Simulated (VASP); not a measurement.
# CdS (F-43m) in VASP: further runs

The runs below take CdS through single point, relaxation of cell and atoms, with r2SCAN.

Everything below comes from runs of VASP 6.6.1. Logs are shortened: lines on timing, memory, paths and dates and some standing lists are left out, and cuts for length are marked.

## 1. The cell of the first run

Symmetry: F-43m, No. 216, cubic system. The conventional cell has a = 5.879 Å, b = 5.879 Å, c = 5.879 Å, α = 90.00°, β = 90.00°, γ = 90.00°. Cd (site symmetry -43m) has 4 S at 2.55 Å within 3.4 Å. S (site symmetry -43m) has 4 Cd at 2.55 Å within 3.4 Å.

## 2. Single point, r2SCAN

File POSCAR:

```
CdS
1.0
    0.0000000000      2.9395063434      2.9395063434
    2.9395063434      0.0000000000      2.9395063434
    2.9395063434      2.9395063434      0.0000000000
Cd S
1 1
Direct
    0.0000000000      0.0000000000      0.0000000000
    0.2500000000      0.2500000000      0.2500000000
```

File INCAR.step1:

```
PREC = Accurate
ENCUT = 550
ISMEAR = 0
SIGMA = 0.02
LREAL = F
LASPH = T
NELM = 120
NBANDS = 16
GGA = PE
ALGO = Normal
EDIFF = 1E-5
LWAVE = T
LCHARG = F
GGA_COMPAT = F
```

File INCAR.step2:

```
PREC = Accurate
ENCUT = 550
EDIFF = 1E-6
ISMEAR = 0
SIGMA = 0.02
LREAL = F
LASPH = T
NELM = 120
ALGO = Normal
ISIF = 2
LWAVE = F
LCHARG = F
METAGGA = R2SCAN
LMIXTAU = T
NBANDS = 16
ISTART = 1
GGA_COMPAT = F
```

File KPOINTS:

```
Automatic mesh
0
Gamma
  8 8 8
```

Potentials or basis: VASP PAW PBE potentials, release 64 (Cd, S).

The run is started by

```console
$ cat potpaw_PBE.64/Cd/POTCAR potpaw_PBE.64/S/POTCAR > POTCAR
$ cp INCAR.step1 INCAR
$ mpirun -np 1 vasp_std > vasp.out
$ cp INCAR.step2 INCAR
$ mpirun -np 1 vasp_std > vasp.out
```

OUTCAR:

```text
PREC = Accurate
   ENCUT = 550
   EDIFF = 1E-6
   ISMEAR = 0
   LREAL = F
   LASPH = T
   NELM = 120
   ISIF = 2
   METAGGA = R2SCAN
   ISTART = 1

 ion  position               nearest neighbor table
   1  0.000  0.000  0.000-   2 2.55   2 2.55   2 2.55   2 2.55
   2  0.250  0.250  0.250-   1 2.55   1 2.55   1 2.55   1 2.55

  LATTYP: Found a face centered cubic cell.
 ALAT       =     5.8790126868

  Lattice vectors:

 A1 = (   0.0000000000,   2.9395063434,   2.9395063434)
 A2 = (   2.9395063434,   0.0000000000,   2.9395063434)
 A3 = (   2.9395063434,   2.9395063434,   0.0000000000)

Analysis of symmetry for initial positions (statically):
=====================================================================
 Subroutine PRICEL returns:
 Original cell was already a primitive cell.

 Routine SETGRP: Setting up the symmetry group for a
 face centered cubic supercell.

 Subroutine GETGRP returns: Found 24 space group operations
 (whereof 24 operations were pure point group operations)
 out of a pool of 48 trial point group operations.

The static configuration has the point symmetry T_d .

Analysis of symmetry for dynamics (positions and initial velocities):
=====================================================================
 Subroutine PRICEL returns:
 Original cell was already a primitive cell.

 Routine SETGRP: Setting up the symmetry group for a
 face centered cubic supercell.

 Subroutine GETGRP returns: Found 24 space group operations
 (whereof 24 operations were pure point group operations)
 out of a pool of 48 trial point group operations.

The dynamic configuration has the point symmetry T_d .

 Subroutine INISYM returns: Found 24 space group operations
 (whereof 24 operations are pure point group operations),
 and found     1 'primitive' translations

----------------------------------------------------------------------------------------

                                     Primitive cell

  volume of cell :      50.7988

  direct lattice vectors                    reciprocal lattice vectors
     0.000000000  2.939506343  2.939506343    -0.170096588  0.170096588  0.170096588
     2.939506343  0.000000000  2.939506343     0.170096588 -0.170096588  0.170096588
     2.939506343  2.939506343  0.000000000     0.170096588  0.170096588 -0.170096588

  length of vectors
     4.157089738  4.157089738  4.157089738     0.294615933  0.294615933  0.294615933

  position of ions in fractional coordinates (direct lattice)
     0.000000000  0.000000000  0.000000000
     0.250000000  0.250000000  0.250000000

  ion indices of the primitive-cell ions
   primitive index   ion index
                 1           1
                 2           2

----------------------------------------------------------------------------------------

 KPOINTS: Automatic mesh

Automatic generation of k-mesh.
 Grid dimensions read from file:
 generate k-points for:    8    8    8

 Generating k-lattice:

  Cartesian coordinates                     Fractional coordinates (reciprocal lattice)
    -0.021262074  0.021262074  0.021262074     0.125000000  0.000000000  0.000000000
     0.021262074 -0.021262074  0.021262074     0.000000000  0.125000000  0.000000000
     0.021262074  0.021262074 -0.021262074     0.000000000  0.000000000  0.125000000

  Length of vectors
     0.036826992  0.036826992  0.036826992

  Shift w.r.t. Gamma in fractional coordinates (k-lattice)
     0.000000000  0.000000000  0.000000000

 Subroutine IBZKPT returns following result:
 ===========================================

 Found     29 irreducible k-points:

 Following reciprocal coordinates:
            Coordinates               Weight
  0.000000  0.000000  0.000000      1.000000
  0.125000  0.000000  0.000000      8.000000
  0.250000  0.000000  0.000000      8.000000
  0.375000  0.000000  0.000000      8.000000
  0.500000  0.000000  0.000000      4.000000
  0.125000  0.125000  0.000000      6.000000
[... 16 lines left out ...]
  0.500000  0.250000  0.125000     48.000000
 -0.375000  0.250000  0.125000     24.000000
 [... further k-points ...]
   k-points           NKPTS =     29   k-points in BZ     NKDIM =     29   number of bands    NBANDS=     16
   number of dos      NEDOS =    301   number of ions     NIONS =      2
   total plane-waves  NPLWV =  32768
   dimension x,y,z NGX =    32 NGY =   32 NGZ =   32
   dimension x,y,z NGXF=    64 NGYF=   64 NGZF=   64
   ions per type =               1   1
   NGX,Y,Z   is equivalent  to a cutoff of  12.80, 12.80, 12.80 a.u.
   NGXF,Y,Z  is equivalent  to a cutoff of  25.59, 25.59, 25.59 a.u.
 SYSTEM =  unknown system
   PREC   = accura    normal or accurate (medium, high low for compatibility)
   ISTART =      1    job   : 0-new  1-cont  2-samecut
   ICHARG =      0    charge: 1-file 2-atom 10-const
   ISPIN  =      1    spin polarized calculation?
   LNONCOLLINEAR =      F non collinear calculations
   LSORBIT =      F    spin-orbit coupling
   LASPH  =      T    aspherical Exc in radial PAW
   ENCUT  =  550.0 eV  40.42 Ry    6.36 a.u.   7.95  7.95  7.95*2*pi/ulx,y,z
   NELM   =    120;   NELMIN=  2; NELMDL=  0     # of ELM steps
   EDIFF  = 0.1E-05   stopping-criterion for ELM
   LREAL  =      F    real-space projection
   EDIFFG = 0.1E-04   stopping-criterion for IOM
   NSW    =      0    number of steps for IOM
   IBRION =     -1    ionic relax: 0-MD 1-quasi-New 2-CG
   NFREE  =      0    steps in history (QN), initial steepest desc. (CG)
   ISIF   =      2    stress and relaxation
   ISYM   =      2    0-nonsym 1-usesym 2-fastsym
   POTIM  = 0.5000    time-step for ionic-motion
   TEBEG  =    0.0;   TEEND  =   0.0 temperature during run
   PSTRESS=    0.0 pullay stress
   NELECT =      18.0000    total number of electrons
   NUPDOWN=      -1.0000    fix difference up-down
   EMIN   =  10.00;   EMAX   =-10.00  energy-range for DOS
   EFERMI =   0.00;   METHOD = LEGACY
   ISMEAR =     0;   SIGMA  =   0.02  broadening in eV -4-tet -1-fermi 0-gaus
   EFERMI_NEDOS =   21; number of points for ismear=-14 and -15
   IALGO  =     38    algorithm
   IMIX   =      4    mixing-type and parameters
     AMIX     =   0.40;   BMIX     =  1.00
     AMIX_MAG =   1.60;   BMIX_MAG =  1.00
  volume/ion in A,a.u.               =      25.40       171.40
  Fermi-wavevector in a.u.,A,eV,Ry     =   1.158461  2.189173 18.259440  1.342031
  Thomas-Fermi vector in A             =   2.295063
   LORBIT       =      0    0 simple, 1 ext, 2 COOP (PROOUT), +10 PAW based schemes
   METAGGA = R2SCAN    functional components
   LHFCALC =     F    Hartree Fock is set to
   AEXX    =    0.0000 exact exchange contribution
   IVDW    =     0    specifies the selected vdW correction
   LEPSILON=     F    determine dielectric tensor
   LRPA    =     F    only Hartree local field effects (RPA)
 non-spin polarized calculation
 Gauss-broadening in eV      SIGMA  =   0.02
  energy-cutoff  :      550.00
  volume of cell :       50.80
 maximum number of plane-waves:      1524
   NGX = 15   NGY = 15   NGZ = 15

 number of electron      18.0000005 magnetization

 Free energy of the ion-electron system (eV)
  ---------------------------------------------------
  ext. energy  EPLUGINS =         0.00000000
  ---------------------------------------------------
  free energy    TOTEN  =       -29.68597347 eV

  energy without entropy =      -29.68597347  energy(sigma->0) =      -29.68597347

 E-fermi :   0.9448     XC(G=0):  -9.6175

 val. band max:        0.8499422101   @ k =   0.0000   0.0000   0.0000
 cond. band min:       2.3876105881   @ k =   0.0000   0.0000   0.0000
 fundamental gap:      1.5376683780
 Fermi energy:         0.9448242261

 k-point     1 :       0.0000    0.0000    0.0000
  band No.  band energies     occupation
      1     -11.8795      2.00000
      2      -7.0351      2.00000
      3      -7.0351      2.00000
      4      -7.0350      2.00000
      5      -6.5550      2.00000
      6      -6.5550      2.00000
[... 8 lines left out ...]
     15      12.8250      0.00000
     16      12.8250      0.00000

 k-point     2 :       0.1250    0.0000    0.0000
  band No.  band energies     occupation
      1     -11.8200      2.00000
      2      -7.0129      2.00000
      3      -7.0129      2.00000
      4      -6.9780      2.00000
      5      -6.5558      2.00000
      6      -6.5558      2.00000
[... 8 lines left out ...]
     15      12.1955      0.00000
     16      13.2609      0.00000

 k-point     3 :       0.2500    0.0000    0.0000
  band No.  band energies     occupation
      1     -11.6759      2.00000
      2      -6.9644      2.00000
      3      -6.9644      2.00000
      4      -6.7799      2.00000
      5      -6.5505      2.00000
      6      -6.5505      2.00000
[... 8 lines left out ...]
     15      11.9638      0.00000
     16      12.5361      0.00000

 k-point     4 :       0.3750    0.0000    0.0000
  band No.  band energies     occupation
      1     -11.5318      2.00000
      2      -6.9261      2.00000
      3      -6.9261      2.00000
      4      -6.5318      2.00000
      5      -6.5318      2.00000
      6      -6.4311      2.00000
[... 8 lines left out ...]
     15      12.8786      0.00000
     16      12.8786      0.00000
[... 324 lines left out ...]
 k-point    22 :       0.3750    0.2500    0.1250
  band No.  band energies     occupation
      1     -11.5701      2.00000
      2      -6.9117      2.00000
      3      -6.8856      2.00000
      4      -6.7122      2.00000
      5      -6.5460      2.00000
      6      -6.4965      2.00000
[... 8 lines left out ...]
     15      13.4056      0.00000
     16      15.1430      0.00000

 k-point    23 :       0.5000    0.2500    0.1250
  band No.  band energies     occupation
      1     -11.4567      2.00000
      2      -6.8742      2.00000
      3      -6.8507      2.00000
      4      -6.6160      2.00000
      5      -6.5224      2.00000
      6      -6.2704      2.00000
[... 8 lines left out ...]
     15      14.2426      0.00000
     16      14.5170      0.00000

 k-point    24 :      -0.3750    0.2500    0.1250
  band No.  band energies     occupation
      1     -11.4104      2.00000
      2      -6.8678      2.00000
      3      -6.8343      2.00000
      4      -6.5785      2.00000
      5      -6.5292      2.00000
      6      -6.0811      2.00000
[... 8 lines left out ...]
     15      13.6634      0.00000
     16      14.6091      0.00000

 [... further k-points ...]

------------------------ aborting loop because EDIFF is reached ----------------------------------------

  FORCE on cell =-STRESS in cart. coord.  units (eV):
  Direction    XX          YY          ZZ          XY          YZ          ZX
  --------------------------------------------------------------------------------------
  -------------------------------------------------------------------------------------
  Total        0.0803719      0.0803719      0.0803719      0.0000000     -0.0000000     -0.0000000
  in kB        2.5349033      2.5349033      2.5349033      0.0000000     -0.0000000     -0.0000000
  external PRESSURE =       2.5349033 kB  Pullay stress =       0.0000000 kB

 VOLUME and BASIS-vectors are now :
 -----------------------------------------------------------------------------
  energy-cutoff  :      550.00
  volume of cell :       50.80
      direct lattice vectors                 reciprocal lattice vectors
     0.000000000  2.939506343  2.939506343    -0.170096588  0.170096588  0.170096588
     2.939506343  0.000000000  2.939506343     0.170096588 -0.170096588  0.170096588
     2.939506343  2.939506343  0.000000000     0.170096588  0.170096588 -0.170096588

 POSITION                                       TOTAL-FORCE (eV/Angst)
 -----------------------------------------------------------------------------------
      0.00000      0.00000      0.00000        -0.000000     -0.000000     -0.000000
      1.46975      1.46975      1.46975         0.000000      0.000000      0.000000
 -----------------------------------------------------------------------------------
    total drift:                                0.000000      0.000000      0.000000

  FREE ENERGIE OF THE ION-ELECTRON SYSTEM (eV)
  ---------------------------------------------------
  free  energy   TOTEN  =       -29.6859734722 eV

  energy  without entropy=      -29.6859734722  energy(sigma->0) =      -29.68597347
```

Wall time 79 s (1 thread of Intel Xeon 8481C, shared host); peak memory 0.19 GiB.

Results:

```
Free energy            : -29.6860 eV
Pressure               : 0.3 GPa
Band gap on the k mesh : 1.54 eV
```

Caveat: the PAW data sets were made with another functional, which shifts forces and pressure a little.

## 3. Relaxation of cell and atoms, r2SCAN

This run uses another cell than the first one, of 24.90 Å³/atom.

File POSCAR:

```
CdS
1.0
    0.0000000000      2.9200000000      2.9200000000
    2.9200000000      0.0000000000      2.9200000000
    2.9200000000      2.9200000000      0.0000000000
Cd S
1 1
Direct
    0.0000000000      0.0000000000      0.0000000000
    0.2500000000      0.2500000000      0.2500000000
```

File INCAR.step1:

```
SYSTEM = CdS
ALGO = Normal ; EDIFF = 1E-5
EDIFFG = -0.005 ; ENCUT = 550
GGA = PE ; GGA_COMPAT = .False.
IBRION = 2 ; ISIF = 3
ISMEAR = 0 ; LASPH = .True.
LCHARG = .False. ; LREAL = .False.
LWAVE = .True. ; NELM = 120
NELMIN = 4 ; NSW = 100
PREC = Accurate ; SIGMA = 0.02
```

File INCAR.step2:

```
SYSTEM = CdS
ALGO = Normal ; EDIFF = 1E-7
EDIFFG = -0.002 ; ENCUT = 550
GGA_COMPAT = .False. ; IBRION = 2
ISIF = 3 ; ISMEAR = 0
ISTART = 1 ; LASPH = .True.
LCHARG = .False. ; LMIXTAU = .True.
LREAL = .False. ; LWAVE = .False.
METAGGA = R2SCAN ; NELM = 120
NELMIN = 4 ; NSW = 100
PREC = Accurate ; SIGMA = 0.02
```

File KPOINTS:

```
k-points
0
Gamma
  8 8 8
  0 0 0
```

Potentials or basis: VASP PAW PBE potentials, release 64 (Cd, S).

The run is started by

```console
$ cat potpaw_PBE.64/Cd/POTCAR potpaw_PBE.64/S/POTCAR > POTCAR
$ cp INCAR.step1 INCAR
$ mpirun -np 1 vasp_std > vasp.out
$ cp INCAR.step2 INCAR
$ mpirun -np 1 vasp_std > vasp.out
```

Run time: 3.6 min. Hardware: 1 thread of Intel Xeon (Emerald Rapids), shared host; peak memory 0.21 GiB.

The run converged. Its results:

| Quantity | Value |
| --- | --- |
| Free energy | -29.6859 eV |
| Relaxed volume | 25.50 Å³/atom |
| Relaxed cell | a = 4.163 Å, b = 4.163 Å, c = 4.163 Å, α = 60.00°, β = 60.00°, γ = 60.00° |
| Space group after relaxing (to 0.1 Å) | F-43m (No. 216) |
| Energy gained by relaxing | 2.9 meV/atom |
| Ionic steps | 3 |
| Pressure after relaxing | 0.0 GPa |
| Band gap on the k mesh | 1.53 eV |

Step by step:
```csv
step,energy change (eV),largest force (eV/Å),pressure (GPa),volume (Å³)
1,0.0000,0.0000,1.54,49.79
2,-0.0047,0.0000,-0.60,51.54
3,-0.0057,0.0000,0.00,51.01
```

Final structure:
```
Cd S
1.0
     0.00000    2.94356    2.94356
     2.94356    0.00000    2.94356
     2.94356    2.94356    0.00000
Cd S
1 1
Cartesian
  0.0000 0.0000 0.0000
  1.4718 1.4718 1.4718
```

Levels at points of the mesh, in eV from the valence-band top:
```csv
k point,band 7,band 8,band 9,band 10,band 11,band 12
"(0.00, 0.00, 0.00)",0.00,0.00,0.00,1.53,7.08,7.08
"(0.50, 0.00, 0.00)",-4.29,-0.73,-0.73,3.43,7.48,7.48
"(0.50, 0.50, 0.00)",-3.85,-1.83,-1.83,3.88,4.72,9.66
```

Caveat: the PAW data sets were made with another functional, which shifts forces and pressure a little.
